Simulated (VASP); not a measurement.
# Na2CoF6 (Fm-3m) in VASP: single point with r2SCAN

Aim: the single point of Na2CoF6 with r2SCAN.

Everything below comes from runs of VASP 6.6.1. Logs are shortened: lines on timing, memory, paths and dates and some standing lists are left out, and cuts for length are marked.

### Step 1. The cell of the first run

Symmetry: Fm-3m, No. 225, cubic system. The conventional cell has a = 7.619 Å, b = 7.619 Å, c = 7.619 Å, α = 90.00°, β = 90.00°, γ = 90.00°. F (site symmetry 4mm) has 1 Co at 1.49 Å within 2.0 Å. Na (site symmetry -43m) has 12 F at 2.73 Å and 4 Co at 3.30 Å within 3.6 Å. Within 2.0 Å of Co (site symmetry m-3m) lie 6 F at 1.49 Å.

### Step 2. Single point, r2SCAN

POSCAR

```
Na2CoF6
1.0
    0.0000000000      3.8096380000      3.8096380000
    3.8096380000      0.0000000000      3.8096380000
    3.8096380000      3.8096380000      0.0000000000
F Na Co
6 2 1
Direct
    0.8050000000      0.1950000000      0.1950000000
    0.1950000000      0.8050000000      0.1950000000
    0.1950000000      0.8050000000      0.8050000000
    0.8050000000      0.1950000000      0.8050000000
    0.1950000000      0.1950000000      0.8050000000
    0.8050000000      0.8050000000      0.1950000000
    0.2500000000      0.2500000000      0.2500000000
    0.7500000000      0.7500000000      0.7500000000
    0.0000000000      0.0000000000      0.0000000000
```

INCAR.step1

```
SYSTEM = Na2CoF6
ALGO     = Normal         ! electronic algorithm
EDIFF    = 1E-4           ! SCF threshold, eV
ENCUT    = 520            ! plane-wave cutoff, eV
GGA      = PE             ! functional
ISMEAR   = 0              ! smearing method
LASPH    = .TRUE.         ! aspherical terms in the spheres
LCHARG   = .FALSE.        ! write CHGCAR
LREAL    = .FALSE.        ! projectors in reciprocal space
LWAVE    = .TRUE.         ! write WAVECAR
NBANDS   = 42             ! bands
NELM     = 60             ! most SCF steps
PREC     = Accurate       ! precision mode
SIGMA    = 0.0176         ! smearing width, eV
```

INCAR.step2

```
SYSTEM = Na2CoF6
ALGO     = Normal         ! electronic algorithm
EDIFF    = 1E-6           ! SCF threshold, eV
ENCUT    = 520            ! plane-wave cutoff, eV
ISIF     = 2              ! what is computed and relaxed
ISMEAR   = 0              ! smearing method
ISTART   = 1            
LASPH    = .TRUE.         ! aspherical terms in the spheres
LCHARG   = .FALSE.        ! write CHGCAR
LMIXTAU  = .TRUE.       
LREAL    = .FALSE.        ! projectors in reciprocal space
LWAVE    = .FALSE.        ! write WAVECAR
METAGGA  = R2SCAN         ! meta-GGA
NBANDS   = 42             ! bands
NELM     = 60             ! most SCF steps
PREC     = Accurate       ! precision mode
SIGMA    = 0.0176         ! smearing width, eV
```

KPOINTS

```
k-points
0
G
  4 4 4
  0 0 0
```

Potentials or basis: VASP PAW PBE potentials, release 64 (F, Na_pv, Co).

Started as:

```bash
$ cat potpaw_PBE.64/F/POTCAR potpaw_PBE.64/Na_pv/POTCAR potpaw_PBE.64/Co/POTCAR > POTCAR
$ cp INCAR.step1 INCAR
$ mpirun -np 1 vasp_std > vasp.out
$ cp INCAR.step2 INCAR
$ mpirun -np 1 vasp_std > vasp.out
```

OUTCAR:

```text
SYSTEM = Na2CoF6
   EDIFF = 1E-6
   ENCUT = 520
   ISIF = 2
   ISMEAR = 0
   ISTART = 1
   LASPH = .TRUE.
   LREAL = .FALSE.
   METAGGA = R2SCAN
   NELM = 60
   PREC = Accurate

 ion  position               nearest neighbor table
   1  0.805  0.195  0.195-   9 1.49
   2  0.195  0.805  0.195-   9 1.49
   3  0.195  0.805  0.805-   9 1.49
   4  0.805  0.195  0.805-   9 1.49
   5  0.195  0.195  0.805-   9 1.49
   6  0.805  0.805  0.195-   9 1.49
   7  0.250  0.250  0.250-
   8  0.750  0.750  0.750-
   9  0.000  0.000  0.000-   1 1.49   2 1.49   3 1.49   4 1.49   5 1.49   6 1.49

  LATTYP: Found a face centered cubic cell.
 ALAT       =     7.6192760000

  Lattice vectors:

 A1 = (   0.0000000000,   3.8096380000,   3.8096380000)
 A2 = (   3.8096380000,   0.0000000000,   3.8096380000)
 A3 = (   3.8096380000,   3.8096380000,   0.0000000000)

Analysis of symmetry for initial positions (statically):
=====================================================================
 Subroutine PRICEL returns:
 Original cell was already a primitive cell.

 Routine SETGRP: Setting up the symmetry group for a
 face centered cubic supercell.

 Subroutine GETGRP returns: Found 48 space group operations
 (whereof 48 operations were pure point group operations)
 out of a pool of 48 trial point group operations.

The static configuration has the point symmetry O_h .

Analysis of symmetry for dynamics (positions and initial velocities):
=====================================================================
 Subroutine PRICEL returns:
 Original cell was already a primitive cell.

 Routine SETGRP: Setting up the symmetry group for a
 face centered cubic supercell.

 Subroutine GETGRP returns: Found 48 space group operations
 (whereof 48 operations were pure point group operations)
 out of a pool of 48 trial point group operations.

The dynamic configuration has the point symmetry O_h .

 Subroutine INISYM returns: Found 48 space group operations
 (whereof 48 operations are pure point group operations),
 and found     1 'primitive' translations

----------------------------------------------------------------------------------------

                                     Primitive cell

  volume of cell :     110.5812

  direct lattice vectors                    reciprocal lattice vectors
     0.000000000  3.809638000  3.809638000    -0.131246066  0.131246066  0.131246066
     3.809638000  0.000000000  3.809638000     0.131246066 -0.131246066  0.131246066
     3.809638000  3.809638000  0.000000000     0.131246066  0.131246066 -0.131246066

  length of vectors
     5.387641727  5.387641727  5.387641727     0.227324854  0.227324854  0.227324854

  position of ions in fractional coordinates (direct lattice)
     0.805000000  0.195000000  0.195000000
     0.195000000  0.805000000  0.195000000
     0.195000000  0.805000000  0.805000000
     0.805000000  0.195000000  0.805000000
     0.195000000  0.195000000  0.805000000
     0.805000000  0.805000000  0.195000000
     0.250000000  0.250000000  0.250000000
     0.750000000  0.750000000  0.750000000
     0.000000000  0.000000000  0.000000000

  ion indices of the primitive-cell ions
   primitive index   ion index
                 1           1
                 2           2
                 3           3
                 4           4
                 5           5
                 6           6
                 7           7
                 8           8
                 9           9

----------------------------------------------------------------------------------------

 KPOINTS: k-points

Automatic generation of k-mesh.
 Grid dimensions read from file:
 generate k-points for:    4    4    4

 Generating k-lattice:

  Cartesian coordinates                     Fractional coordinates (reciprocal lattice)
    -0.032811516  0.032811516  0.032811516     0.250000000  0.000000000  0.000000000
     0.032811516 -0.032811516  0.032811516     0.000000000  0.250000000  0.000000000
     0.032811516  0.032811516 -0.032811516     0.000000000  0.000000000  0.250000000

  Length of vectors
     0.056831214  0.056831214  0.056831214

  Shift w.r.t. Gamma in fractional coordinates (k-lattice)
     0.000000000  0.000000000  0.000000000

 Subroutine IBZKPT returns following result:
 ===========================================

 Found      8 irreducible k-points:

 Following reciprocal coordinates:
            Coordinates               Weight
  0.000000  0.000000  0.000000      1.000000
  0.250000  0.000000  0.000000      8.000000
  0.500000  0.000000  0.000000      4.000000
  0.250000  0.250000  0.000000      6.000000
  0.500000  0.250000  0.000000     24.000000
 -0.250000  0.250000  0.000000     12.000000
  0.500000  0.500000  0.000000      3.000000
 -0.250000  0.500000  0.250000      6.000000
   k-points           NKPTS =      8   k-points in BZ     NKDIM =      8   number of bands    NBANDS=     42
   number of dos      NEDOS =    301   number of ions     NIONS =      9
   total plane-waves  NPLWV =  64000
   dimension x,y,z NGX =    40 NGY =   40 NGZ =   40
   dimension x,y,z NGXF=    80 NGYF=   80 NGZF=   80
   ions per type =               6   2   1
   NGX,Y,Z   is equivalent  to a cutoff of  12.34, 12.34, 12.34 a.u.
   NGXF,Y,Z  is equivalent  to a cutoff of  24.69, 24.69, 24.69 a.u.
 SYSTEM =  Na2CoF6
   PREC   = accura    normal or accurate (medium, high low for compatibility)
   ISTART =      1    job   : 0-new  1-cont  2-samecut
   ICHARG =      0    charge: 1-file 2-atom 10-const
   ISPIN  =      1    spin polarized calculation?
   LNONCOLLINEAR =      F non collinear calculations
   LSORBIT =      F    spin-orbit coupling
   LASPH  =      T    aspherical Exc in radial PAW
   ENCUT  =  520.0 eV  38.22 Ry    6.18 a.u.  10.02 10.02 10.02*2*pi/ulx,y,z
   NELM   =     60;   NELMIN=  2; NELMDL=  0     # of ELM steps
   EDIFF  = 0.1E-05   stopping-criterion for ELM
   LREAL  =      F    real-space projection
   EDIFFG = 0.1E-04   stopping-criterion for IOM
   NSW    =      0    number of steps for IOM
   IBRION =     -1    ionic relax: 0-MD 1-quasi-New 2-CG
   NFREE  =      0    steps in history (QN), initial steepest desc. (CG)
   ISIF   =      2    stress and relaxation
   ISYM   =      2    0-nonsym 1-usesym 2-fastsym
   POTIM  = 0.5000    time-step for ionic-motion
   TEBEG  =    0.0;   TEEND  =   0.0 temperature during run
   PSTRESS=    0.0 pullay stress
   NELECT =      65.0000    total number of electrons
   NUPDOWN=      -1.0000    fix difference up-down
   EMIN   =  10.00;   EMAX   =-10.00  energy-range for DOS
   EFERMI =   0.00;   METHOD = LEGACY
   ISMEAR =     0;   SIGMA  =   0.02  broadening in eV -4-tet -1-fermi 0-gaus
   EFERMI_NEDOS =   21; number of points for ismear=-14 and -15
   IALGO  =     38    algorithm
   IMIX   =      4    mixing-type and parameters
     AMIX     =   0.40;   BMIX     =  1.00
     AMIX_MAG =   1.60;   BMIX_MAG =  1.00
  volume/ion in A,a.u.               =      12.29        82.92
  Fermi-wavevector in a.u.,A,eV,Ry     =   1.371362  2.591499 25.587591  1.880635
  Thomas-Fermi vector in A             =   2.497066
   LORBIT       =      0    0 simple, 1 ext, 2 COOP (PROOUT), +10 PAW based schemes
   METAGGA = R2SCAN    functional components
   LHFCALC =     F    Hartree Fock is set to
   AEXX    =    0.0000 exact exchange contribution
   IVDW    =     0    specifies the selected vdW correction
   LEPSILON=     F    determine dielectric tensor
   LRPA    =     F    only Hartree local field effects (RPA)
 non-spin polarized calculation
 Gauss-broadening in eV      SIGMA  =   0.02
  energy-cutoff  :      520.00
  volume of cell :      110.58
 maximum number of plane-waves:      2996
   NGX = 21   NGY = 21   NGZ = 21

 number of electron      64.9999989 magnetization

 Free energy of the ion-electron system (eV)
  ---------------------------------------------------
  ext. energy  EPLUGINS =         0.00000000
  ---------------------------------------------------
  free energy    TOTEN  =       -47.66911978 eV

  energy without entropy =      -47.66528497  energy(sigma->0) =      -47.66720238

 E-fermi :   0.7348     XC(G=0):  -9.4690

 val. band max:        0.7150295485   @ k =   0.5000   0.2500   0.0000
 cond. band min:       0.7443146729   @ k =   0.5000   0.2500   0.0000
 fundamental gap:      0.0292851244
 Fermi energy:         0.7348141126

 k-point     1 :       0.0000    0.0000    0.0000
  band No.  band energies     occupation
      1     -26.2657      2.00000
      2     -24.6192      2.00000
      3     -24.6192      2.00000
      4     -24.1492      2.00000
      5     -24.1492      2.00000
      6     -24.1492      2.00000
[... 34 lines left out ...]
     41      12.7242      0.00000
     42      12.9494      0.00000

 k-point     2 :       0.2500    0.0000    0.0000
  band No.  band energies     occupation
      1     -26.2527      2.00000
      2     -24.6259      2.00000
      3     -24.6258      2.00000
      4     -24.1826      2.00000
      5     -24.1482      2.00000
      6     -24.1482      2.00000
[... 34 lines left out ...]
     41      12.3707      0.00000
     42      12.3707      0.00000

 k-point     3 :       0.5000    0.0000    0.0000
  band No.  band energies     occupation
      1     -26.2391      2.00000
      2     -24.6325      2.00000
      3     -24.6325      2.00000
      4     -24.2163      2.00000
      5     -24.1470      2.00000
      6     -24.1470      2.00000
[... 177 lines left out ...]
      4     -24.1820      2.00000
      5     -24.1820      2.00000
      6     -24.1667      2.00000
[... 34 lines left out ...]
     41      12.6044      0.00000
     42      14.1078      0.00000

 k-point     8 :      -0.2500    0.5000    0.2500
  band No.  band energies     occupation
      1     -26.2314      2.00000
      2     -24.6516      2.00000
      3     -24.6252      2.00000
      4     -24.1797      2.00000
      5     -24.1748      2.00000
      6     -24.1747      2.00000
[... 34 lines left out ...]
     41      12.4093      0.00000
     42      13.5617      0.00000

------------------------ aborting loop because EDIFF is reached ----------------------------------------

  FORCE on cell =-STRESS in cart. coord.  units (eV):
  Direction    XX          YY          ZZ          XY          YZ          ZX
  --------------------------------------------------------------------------------------
  -------------------------------------------------------------------------------------
  Total       51.0809415     51.0809415     51.0809415     -0.0000000     -0.0000000      0.0000000
  in kB      740.0965000    740.0965000    740.0965000     -0.0000000     -0.0000000      0.0000000
  external PRESSURE =     740.0965000 kB  Pullay stress =       0.0000000 kB

 VOLUME and BASIS-vectors are now :
 -----------------------------------------------------------------------------
  energy-cutoff  :      520.00
  volume of cell :      110.58
      direct lattice vectors                 reciprocal lattice vectors
     0.000000000  3.809638000  3.809638000    -0.131246066  0.131246066  0.131246066
     3.809638000  0.000000000  3.809638000     0.131246066 -0.131246066  0.131246066
     3.809638000  3.809638000  0.000000000     0.131246066  0.131246066 -0.131246066

 POSITION                                       TOTAL-FORCE (eV/Angst)
 -----------------------------------------------------------------------------------
      1.48576      3.80964      3.80964        18.312594     -0.000000     -0.000000
      3.80964      1.48576      3.80964         0.000000     18.312594     -0.000000
      6.13352      3.80964      3.80964       -18.312594     -0.000000     -0.000000
      3.80964      6.13352      3.80964         0.000000    -18.312594     -0.000000
      3.80964      3.80964      1.48576         0.000000     -0.000000     18.312594
      3.80964      3.80964      6.13352         0.000000     -0.000000    -18.312594
      1.90482      1.90482      1.90482         0.000000     -0.000000     -0.000000
      5.71446      5.71446      5.71446         0.000000      0.000000     -0.000000
      0.00000      0.00000      0.00000         0.000000     -0.000000     -0.000000
 -----------------------------------------------------------------------------------
    total drift:                                0.000000      0.000000      0.000000

  FREE ENERGIE OF THE ION-ELECTRON SYSTEM (eV)
  ---------------------------------------------------
  free  energy   TOTEN  =       -47.6691197808 eV

  energy  without entropy=      -47.6652849746  energy(sigma->0) =      -47.66720238
```

Run time: 3.4 min. Hardware: 1 thread of AMD EPYC 7R43 (Zen 3), shared host; peak memory 0.23 GiB.

Results:

```yaml
Free_energy: -47.6691 eV
Pressure: 74.0 GPa
Largest_force: 18.313 eV/Å
Band_gap_on_the_k_mesh: zero (an odd number of electrons rules out a gap without spin polarisation)
```

Forces on the atoms (eV/Å):
```
F    18.313   0.000   0.000
F     0.000  18.313   0.000
F   -18.313   0.000   0.000
F     0.000 -18.313   0.000
F     0.000   0.000  18.313
F     0.000   0.000 -18.313
Na    0.000   0.000   0.000
Na    0.000   0.000   0.000
Co    0.000   0.000   0.000
```

Caveat: the cell stands under pressure; the PAW data sets were made with another functional, which shifts forces and pressure a little; an odd number of electrons without spin polarisation forces a metal; a magnetic or distorted state may lie lower; the run has no spin polarisation; semilocal functionals often make such compounds metallic where correlation or magnetic order opens a gap, which also shifts bond lengths. With open d or f shells a metallic result of r2SCAN can be an artefact of self-interaction; +U or a hybrid may open a gap.

The gap in the log of VASP goes by the Fermi energy; the results here count the filled bands.